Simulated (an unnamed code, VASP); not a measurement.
Si3O in VASP and in the unnamed code

```
CELL_PARAMETERS angstrom
2.76011 1.59355 3.91699
-2.76011 1.59355 3.91699
0.00000 -3.18710 3.91699
ATOMIC_POSITIONS crystal
Si 0.02048 0.47952 0.75000
Si 0.75000 0.02048 0.47952
Si 0.47952 0.75000 0.02048
Si 0.97952 0.52048 0.25000
Si 0.25000 0.97952 0.52048
Si 0.52048 0.25000 0.97952
O 0.50000 0.50000 0.50000
O 0.00000 0.00000 0.00000
```

Alike in both runs: functional PBE; k mesh 6 × 6 × 6; occupations gaussian, width 0.1 eV; no spin polarisation.

The unnamed code relaxed the structure, and its values are those at the end. VASP's run is a single point on that final structure, the one shown.

```csv
,VASP,unnamed code
version,VASP 6.6.1,unnamed code
potentials or method,"VASP PAW PBE potentials, release 64 (Si, O), cutoff 600 eV","scalar-relativistic, plane waves, PAW"
valence electrons in the cell,36,36
```

```tsv
	VASP	unnamed code	unnamed code less VASP
gap on the k mesh at the Fermi level (eV)	none	none	-
pressure (GPa)	0.0	0.1	+0.06
rms of the force components (eV/Å)	0.006	0.003	-0.0025
```

A gap of «none» marks a metal or a gap that the smearing closes. With one functional, cell and mesh, what is left measures potentials, basis and numerics.

Cost of the runs:

|  | VASP | unnamed code |
| --- | --- | --- |
| wall time | not given | 32 s |
| run on | 1 core | 2 threads |
| processor | Intel Xeon 8259CL | Arm Neoverse V1 |
| launch command | `mpirun -np 1 vasp_std > vasp.out` | `dft run input.yaml --threads 2 --pin off --max-ram 7168MiB --backend cpu --events-out ev --progress --plain --runs-dir out` |

Each run was timed once on a shared host, so it is rough. The unnamed code's time covers its whole relaxation, of 14 steps. The unnamed code was a development build.
